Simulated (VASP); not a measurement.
Input of a VASP 6.6.1 run:

INCAR

```
SYSTEM = Cu
ALGO = Normal
EDIFF = 1E-6
ENCUT = 520
GGA = CA
ISIF = 2
ISMEAR = -1
LASPH = .TRUE.
LCHARG = .TRUE.
LELF = .TRUE.
LREAL = .FALSE.
LVHAR = .TRUE.
LWAVE = .FALSE.
NBANDS = 36
NELM = 100
PREC = Accurate
SIGMA = 0.1
```

KPOINTS

```
k-points
0
G
  13 13 1
  0 0 0
```

POSCAR

```
Cu
1.0
    2.4876687211      0.0000000000      0.0000000000
    0.0000000000      2.4876687211      0.0000000000
    0.0000000000      0.0000000000     23.0362000000
Cu
5
Direct
    0.0000000000      0.0000000000      0.3493743142
    0.5000000000      0.5000000000      0.4233152411
    0.0000000000      0.0000000000      0.4999999994
    0.5000000000      0.5000000000      0.5766847585
    0.0000000000      0.0000000000      0.6506256868
```

Potentials or basis: VASP PAW LDA potentials, release 64 (Cu).

The run is started by

```bash
$ cat potpaw_LDA.64/Cu/POTCAR > POTCAR
$ mpirun -np 1 vasp_std > vasp.out
```

Task: Predict the band gap on the k mesh.

Result: Zero (an odd number of electrons rules out a gap without spin polarisation).

Task: What does it give for the largest force?

Result: 0.040 eV/Å.

Forces in eV/Å, atoms in the order of the input:
```
Cu   0.000  0.000 -0.040
Cu   0.000  0.000  0.006
Cu   0.000  0.000  0.000
Cu   0.000  0.000 -0.006
Cu   0.000  0.000  0.040
```

Caveat: there is no dipole correction, which matters where the two faces differ.

Run time: the LDA single point behind this (5 atoms in its input) took 7 min (wall time) on one MPI rank of virtual AMD Turin. The host was shared with other jobs, which can slow a run.
